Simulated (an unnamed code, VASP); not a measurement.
**Two plane-wave programs on KCl**

```
K Cl
1.0
     0.00000    3.03906    3.03906
     3.03906    0.00000    3.03906
     3.03906    3.03906    0.00000
K Cl
1 1
Direct
  0.00000 0.00000 0.00000
  0.50000 0.50000 0.50000
```

Alike in both runs: functional LDA; k mesh 6 × 6 × 6; occupations gaussian, width 0.02 eV; no spin polarisation.

The unnamed code relaxed the structure, and its values are those at the end. VASP's run is a single point on that final structure, the one shown.

```csv
,VASP,unnamed code
version,VASP 6.6.1,unnamed code
potentials or method,"VASP PAW LDA potentials, release 64 (K_sv, Cl), cutoff 500 eV","scalar-relativistic, plane waves, PAW"
valence electrons in the cell,16,16
```

```tsv
	VASP	unnamed code	unnamed code less VASP
gap on the k mesh at the Fermi level (eV)	5.11	5.11	-0.002
least direct gap on the mesh (eV)	5.11	5.11	-0.002
pressure (GPa)	0.1	0.0	-0.08
```

LDA's correlation is that of Perdew and Zunger in VASP and of Perdew and Wang (1992) in the unnamed code.

Time and hardware:

|  | unnamed code | VASP |
| --- | --- | --- |
| wall time | 0.53 s | not given |
| run on | 4 threads | 1 core |
| processor | Intel Xeon 6975P-C (Granite Rapids) | Intel Xeon 8259CL |
| launch command | `dft run input.yaml --threads 4 --pin off --max-ram 10240MiB --backend cpu --events-out ev --progress --plain --runs-dir out` | `mpirun -np 1 vasp_std > vasp.out` |

Each time is that of a single run on a host shared with other jobs, which can slow it. The unnamed code's time covers its whole relaxation, of 2 steps. The unnamed code was a development build. These times show the scale of the cost.
